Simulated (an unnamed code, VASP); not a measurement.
# Pt in VASP and in the unnamed code

```
Pt
1.0
    -1.39316    1.39316    2.11950
     1.39316   -1.39316    2.11950
     1.39316    1.39316   -2.11950
Pt
1
Direct
  0.00000 0.00000 0.00000
```

Alike in both runs: task relaxation of cell and atoms; functional r2SCAN; k mesh 8 × 8 × 8; occupations gaussian, width 0.1 eV; no spin polarisation.

```csv
,VASP,unnamed code
version,VASP 6.6.1,unnamed code
potentials or method,"VASP PAW PBE potentials, release 64 (Pt)","scalar-relativistic, plane waves, PAW"
plane-wave cutoff (eV),600,500
valence electrons in the cell,10,18
```

|  | VASP | unnamed code | unnamed code less VASP |
| --- | --- | --- | --- |
| gap on the k mesh at the Fermi level, each at its own relaxed structure (eV) | none | none | - |
| relaxed volume (Å³/atom) | 15.29 | 15.25 | -0.038 |
| relaxed length of the cell vector where the two differ most in proportion (Å) | 2.786 | 2.784 | -0.0024 |

VASP's potentials were made for PBE, not for r2SCAN. A gap of «none» marks a metal or a gap that the smearing closes. VASP's potentials hold 10 valence electrons a cell and the unnamed code's 18, so a difference there can come from the potentials and not from the codes.

The k mesh is coarse, so the values compare programs but aren't converged. Neither program's run includes spin-orbit coupling.
